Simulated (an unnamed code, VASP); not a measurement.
One calculation of Zn2S, two programs

```xyz
6
Lattice="5.2658 0.0000 0.0000 0.0000 5.2658 0.0000 0.0000 0.0000 3.8180" Properties=species:S:1:pos:R:3 pbc="T T T"
Zn    1.3165    3.9494    0.0000
Zn    3.9494    1.3165    0.0000
Zn    3.9494    3.9494    0.0000
Zn    1.3165    1.3165    0.0000
S     2.6329    0.0000    1.9081
S     0.0000    2.6329    1.9099
```

Alike in both runs: functional PBE; k mesh 4 × 4 × 3; occupations gaussian, width 0.2 eV; no spin polarisation.

The unnamed code relaxed the structure, and its values are those at the end. VASP's run is a single point on that final structure, the one shown.

|  | VASP | unnamed code |
| --- | --- | --- |
| version | VASP 6.6.1 | unnamed code |
| potentials or method | VASP PAW PBE potentials, release 64 (Zn, S) | scalar-relativistic, plane waves, PAW |
| plane-wave cutoff (eV) | 500 | 420 |
| valence electrons in the cell | 60 | 60 |

```tsv
	VASP	unnamed code	unnamed code less VASP
gap on the k mesh at the Fermi level (eV)	none	none	-
pressure (GPa)	0.4	0.2	-0.16
```

A gap of «none» marks a metal or a gap that the smearing closes.

The k mesh is coarse, so the values compare programs but aren't converged.

Run times:

|  | unnamed code | VASP |
| --- | --- | --- |
| wall time | 58 s | not given |
| run on | 1 thread | 1 core |
| processor | Arm Neoverse V2 | Intel Xeon 8259CL |
| launch command | `dft run input.yaml --threads 1 --pin off --max-ram 2560MiB --backend cpu --events-out ev --progress --plain --runs-dir out` | `mpirun -np 1 vasp_std > vasp.out` |

Each time is that of a single run on a shared host, so it is rough. The unnamed code's time covers its whole relaxation, of 11 steps. The unnamed code was a development build.
